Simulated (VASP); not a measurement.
# BiSbS4 (P-6m2) in VASP: relaxation of cell and atoms with PBE

Aim: the relaxation of cell and atoms of BiSbS4 with PBE.

All numbers are computed with VASP 6.6.1; they aren't measurements. Logs are shortened: lines on timing, memory, paths and dates and some standing lists are left out, and cuts for length are marked.

**1. The cell of the first run**

The structure is hexagonal, space group P-6m2 (No. 187). The conventional cell has a = 3.881 Å, b = 3.881 Å, c = 11.124 Å, α = 90.00°, β = 90.00°, γ = 120.00°. Within 3.6 Å of Sb (site symmetry -6m2) lie 6 S at 2.76 Å. Bi (site symmetry -6m2) has 6 S at 2.81 Å within 3.7 Å. S (site symmetry 3m) has 3 Bi at 2.81 Å and 4 S at 3.18 to 3.39 Å within 3.7 Å. S (site symmetry 3m) has 3 Sb at 2.76 Å and 4 S at 3.18 to 3.22 Å within 3.6 Å.

The cell was generated, and may not be a known phase.

**2. Relaxation of cell and atoms, PBE**

INCAR reads:

```
ALGO = Normal ; EDIFF = 1E-7
EDIFFG = -0.01 ; ENCUT = 500
GGA = PE ; GGA_COMPAT = False
IBRION = 2 ; ISIF = 3
ISMEAR = 0 ; LASPH = True
LCHARG = False ; LREAL = False
LWAVE = False ; NELM = 120
NELMIN = 4 ; NSW = 100
PREC = Accurate ; SIGMA = 0.1
```

KPOINTS reads:

```
k-points
0
Gamma
  12 12 4
```

POSCAR reads:

```
BiSbS4
1.0
    3.8810056271      0.0000000000      0.0000000000
   -1.9405028135      3.3610494653      0.0000000000
    0.0000000000      0.0000000000     11.1237794457
Sb Bi S
1 1 4
Direct
    0.3333333333      0.6666666667      0.5000000000
    0.0000000000      0.0000000000      0.0000000000
    0.3333333333      0.6666666667      0.1525560367
    0.0000000000      0.0000000000      0.3550759172
    0.0000000000      0.0000000000      0.6449240828
    0.3333333333      0.6666666667      0.8474439633
```

Potentials or basis: VASP PAW PBE potentials, release 64 (Sb, Bi_d, S).

Command:

```console
$ cat potpaw_PBE.64/Sb/POTCAR potpaw_PBE.64/Bi_d/POTCAR potpaw_PBE.64/S/POTCAR > POTCAR
$ mpirun -np 1 vasp_std > vasp.out
```

OUTCAR:

```text
EDIFF = 1E-7
   EDIFFG = -0.01
   ENCUT = 500
   GGA = PE
   IBRION = 2
   ISIF = 3
   ISMEAR = 0
   LASPH = True
   LREAL = False
   NELM = 120
   NELMIN = 4
   NSW = 100
   PREC = Accurate

 ion  position               nearest neighbor table
   1  0.333  0.667  0.500-   4 2.76   5 2.76   4 2.76   5 2.76   4 2.76   5 2.76
   2  0.000  0.000  0.000-   3 2.81   6 2.81   3 2.81   6 2.81   3 2.81   6 2.81
   3  0.333  0.667  0.153-   2 2.81   2 2.81   2 2.81
   4  0.000  0.000  0.355-   1 2.76   1 2.76   1 2.76
   5  0.000  0.000  0.645-   1 2.76   1 2.76   1 2.76
   6  0.333  0.667  0.847-   2 2.81   2 2.81   2 2.81

  LATTYP: Found a hexagonal cell.
 ALAT       =     3.8810056271
 C/A-ratio  =     2.8662105945

  Lattice vectors:

 A1 = (   3.8810056271,   0.0000000000,   0.0000000000)
 A2 = (  -1.9405028135,   3.3610494653,   0.0000000000)
 A3 = (   0.0000000000,   0.0000000000,  11.1237794457)

Analysis of symmetry for initial positions (statically):
=====================================================================
 Subroutine PRICEL returns:
 Original cell was already a primitive cell.

 Routine SETGRP: Setting up the symmetry group for a
 hexagonal supercell.

 Subroutine GETGRP returns: Found 12 space group operations
 (whereof 12 operations were pure point group operations)
 out of a pool of 24 trial point group operations.

The static configuration has the point symmetry D_3h.

Analysis of symmetry for dynamics (positions and initial velocities):
=====================================================================
 Subroutine PRICEL returns:
 Original cell was already a primitive cell.

 Routine SETGRP: Setting up the symmetry group for a
 hexagonal supercell.

 Subroutine GETGRP returns: Found 12 space group operations
 (whereof 12 operations were pure point group operations)
 out of a pool of 24 trial point group operations.

The dynamic configuration has the point symmetry D_3h.

 Subroutine INISYM returns: Found 12 space group operations
 (whereof 12 operations are pure point group operations),
 and found     1 'primitive' translations

----------------------------------------------------------------------------------------

                                     Primitive cell

  volume of cell :     145.1014

  direct lattice vectors                    reciprocal lattice vectors
[... 97 lines left out ...]
   EDIFFG = -.1E-01   stopping-criterion for IOM
   NSW    =    100    number of steps for IOM
   IBRION =      2    ionic relax: 0-MD 1-quasi-New 2-CG
   NFREE  =      1    steps in history (QN), initial steepest desc. (CG)
   ISIF   =      3    stress and relaxation
   ISYM   =      2    0-nonsym 1-usesym 2-fastsym
   POTIM  = 0.5000    time-step for ionic-motion
   TEBEG  =    0.0;   TEEND  =   0.0 temperature during run
   PSTRESS=    0.0 pullay stress
   NELECT =      44.0000    total number of electrons
   NUPDOWN=      -1.0000    fix difference up-down
   EMIN   =  10.00;   EMAX   =-10.00  energy-range for DOS
   EFERMI =   0.00;   METHOD = LEGACY
   ISMEAR =     0;   SIGMA  =   0.10  broadening in eV -4-tet -1-fermi 0-gaus
   EFERMI_NEDOS =   21; number of points for ismear=-14 and -15
   IALGO  =     38    algorithm
   IMIX   =      4    mixing-type and parameters
     AMIX     =   0.40;   BMIX     =  1.00
     AMIX_MAG =   1.60;   BMIX_MAG =  1.00
  volume/ion in A,a.u.               =      24.18       163.20
  Fermi-wavevector in a.u.,A,eV,Ry     =   1.099854  2.078423 16.458692  1.209680
  Thomas-Fermi vector in A             =   2.236256
   LORBIT       =      0    0 simple, 1 ext, 2 COOP (PROOUT), +10 PAW based schemes
   GGA     = PE    functional components
   LHFCALC =     F    Hartree Fock is set to
   AEXX    =    0.0000 exact exchange contribution
   IVDW    =     0    specifies the selected vdW correction
   LEPSILON=     F    determine dielectric tensor
   LRPA    =     F    only Hartree local field effects (RPA)
 conjugate gradient relaxation of ions
 non-spin polarized calculation
 Gauss-broadening in eV      SIGMA  =   0.10
  energy-cutoff  :      500.00
  volume of cell :      145.10
 maximum number of plane-waves:      3732
   NGX = 15   NGY = 15   NGZ = 41

--------------------------------------- Ionic step        1  -------------------------------------------

 number of electron      44.0000005 magnetization

 Free energy of the ion-electron system (eV)
  ---------------------------------------------------
  ext. energy  EPLUGINS =         0.00000000
  ---------------------------------------------------
  free energy    TOTEN  =       -23.69047848 eV

  energy without entropy =      -23.66276093  energy(sigma->0) =      -23.67661971

------------------------ aborting loop because EDIFF is reached ----------------------------------------

  FORCE on cell =-STRESS in cart. coord.  units (eV):
  Direction    XX          YY          ZZ          XY          YZ          ZX
  --------------------------------------------------------------------------------------
  -------------------------------------------------------------------------------------
  Total       -0.5770141     -0.5770141      0.6261705     -0.0000000      0.0000000      0.0000000
  in kB       -6.3712621     -6.3712621      6.9140362     -0.0000000      0.0000000      0.0000000
  external PRESSURE =      -1.9428293 kB  Pullay stress =       0.0000000 kB
[... 307 lines left out ...]
--------------------------------------- Ionic step        9  -------------------------------------------

 number of electron      44.0000007 magnetization

 Free energy of the ion-electron system (eV)
  ---------------------------------------------------
  ext. energy  EPLUGINS =         0.00000000
  ---------------------------------------------------
  free energy    TOTEN  =       -23.70789901 eV

  energy without entropy =      -23.68405354  energy(sigma->0) =      -23.69597627

 E-fermi :   5.3671     XC(G=0):  -9.6642

 val. band max:        5.3659718898   @ k =   0.4167   0.0833   0.2500
 cond. band min:       5.3930814666   @ k =   0.3333   0.0833   0.2500
 fundamental gap:      0.0271095768
 Fermi energy:         5.3670924850

 k-point     1 :       0.0000    0.0000    0.0000
  band No.  band energies     occupation
      1     -17.5463      2.00000
      2     -17.5463      2.00000
      3     -17.4807      2.00000
      4     -17.4535      2.00000
      5     -17.4535      2.00000
      6      -9.0331      2.00000
[... 685 lines left out ...]
     25       7.9223      0.00000
     26       8.4425      0.00000

 [... further k-points ...]
[... 5 lines left out ...]
  --------------------------------------------------------------------------------------
  -------------------------------------------------------------------------------------
  Total       -0.0168285     -0.0168285     -0.0019320     -0.0000000     -0.0000000      0.0000000
  in kB       -0.1881512     -0.1881512     -0.0216004     -0.0000000     -0.0000000      0.0000000
  external PRESSURE =      -0.1326343 kB  Pullay stress =       0.0000000 kB
[... 21 lines left out ...]
  FREE ENERGIE OF THE ION-ELECTRON SYSTEM (eV)
  ---------------------------------------------------
  free  energy   TOTEN  =       -23.7078990063 eV

  energy  without entropy=      -23.6840535399  energy(sigma->0) =      -23.69597627

 reached required accuracy - stopping structural energy minimisation
```

CONTCAR:

```text
BiSbS4
   1.00000000000000
     3.8203442037609374   -0.0000000000009025   -0.0000000000000000
    -1.9101721018320315    3.3085151316590520    0.0000000000000000
    -0.0000000000000000    0.0000000000000000   11.3374232619730666
  Sb              Bi              S
     1     1     4
Direct
     0.3333333332999970    0.6666666667000030    0.5000000000000000
     0.0000000000000000    0.0000000000000000    0.0000000000000000
     0.3333333332999970    0.6666666667000030    0.1528865739985749
     0.0000000000000000    0.0000000000000000    0.3543364554996647
     0.0000000000000000    0.0000000000000000    0.6456635445003353
     0.3333333332999970    0.6666666667000030    0.8471134260014249

  0.00000000E+00  0.00000000E+00  0.00000000E+00
  0.00000000E+00  0.00000000E+00  0.00000000E+00
  0.00000000E+00  0.00000000E+00  0.00000000E+00
  0.00000000E+00  0.00000000E+00  0.00000000E+00
  0.00000000E+00  0.00000000E+00  0.00000000E+00
  0.00000000E+00  0.00000000E+00  0.00000000E+00
```

Run time: 21 min. Hardware: 1 thread of Oxide Virtual Turin-like, shared host; peak memory 0.36 GiB.

Results:

```
Free energy                           : -23.7079 eV
Relaxed volume                        : 23.88 Å³/atom
Relaxed cell                          : a = 3.820 Å, b = 3.820 Å, c = 11.337 Å, α = 90.00°, β = 90.00°, γ = 120.00°
Space group after relaxing (to 0.1 Å) : P-6m2 (No. 187)
Energy gained by relaxing             : 2.9 meV/atom
Ionic steps                           : 9
Pressure after relaxing               : 0.0 GPa
Largest force after relaxing          : 0.009 eV/Å
Band gap on the k mesh                : zero (bands 22 and 23 overlap by 1.17 eV)
```

Forces on the atoms (eV/Å):
```
Sb   0.000  0.000  0.000
Bi   0.000  0.000  0.000
S    0.000  0.000 -0.009
S    0.000  0.000  0.001
S    0.000  0.000 -0.001
S    0.000  0.000  0.009
```

The path:
| step | energy change (eV) | largest force (eV/Å) | pressure (GPa) | volume (Å³) |
| --- | --- | --- | --- | --- |
| 1 | 0.0000 | 0.0806 | -0.19 | 145.10 |
| 2 | -0.0082 | 0.0620 | -0.13 | 144.48 |
| 3 | -0.0171 | 0.0107 | 0.04 | 143.13 |
| 4 | -0.0172 | 0.0225 | 0.06 | 142.95 |
| 5 | -0.0172 | 0.0195 | 0.06 | 143.00 |
| 6 | -0.0173 | 0.0231 | -0.05 | 143.27 |
| 7 | -0.0173 | 0.0231 | -0.05 | 143.27 |
| 8 | -0.0174 | 0.0139 | -0.03 | 143.28 |
| 9 | -0.0174 | 0.0093 | -0.01 | 143.30 |

Final structure:
```cif
data_structure
_symmetry_space_group_name_H-M 'P 1'
_symmetry_Int_Tables_number 1
_cell_length_a 3.8203
_cell_length_b 3.8203
_cell_length_c 11.3374
_cell_angle_alpha 90.000
_cell_angle_beta 90.000
_cell_angle_gamma 120.000
_cell_volume 143.30
loop_
_atom_site_label
_atom_site_type_symbol
_atom_site_fract_x
_atom_site_fract_y
_atom_site_fract_z
_atom_site_occupancy
Sb1 Sb 0.33333 0.66667 0.50000 1
Bi1 Bi 0.00000 0.00000 0.00000 1
S1 S 0.33333 0.66667 0.15289 1
S2 S 0.00000 0.00000 0.35434 1
S3 S 0.00000 0.00000 0.64566 1
S4 S 0.33333 0.66667 0.84711 1
```

Levels at points of the mesh, in eV from the Fermi level:
| k point | band 19 | band 20 | band 21 | band 22 | band 23 | band 24 | band 25 | band 26 |
| --- | --- | --- | --- | --- | --- | --- | --- | --- |
| (0.00, 0.00, 0.00) | -1.18 | -1.14 | -0.46 | -0.46 | 0.47 | 2.28 | 2.28 | 2.32 |
| (0.50, 0.00, 0.00) | -1.89 | -1.41 | -0.72 | -0.28 | -0.18 | 1.29 | 2.52 | 2.58 |
| (0.00, 0.00, 0.50) | -0.85 | -0.60 | -0.60 | -0.26 | -0.19 | 2.29 | 2.29 | 2.70 |
| (0.50, 0.00, 0.50) | -1.46 | -1.44 | -1.09 | -0.65 | -0.63 | 2.01 | 2.19 | 3.07 |

Caveat: spin-orbit coupling is left out, which moves the levels of the heavy elements.

The gap in the log of VASP goes by the Fermi energy; the results here count the filled bands.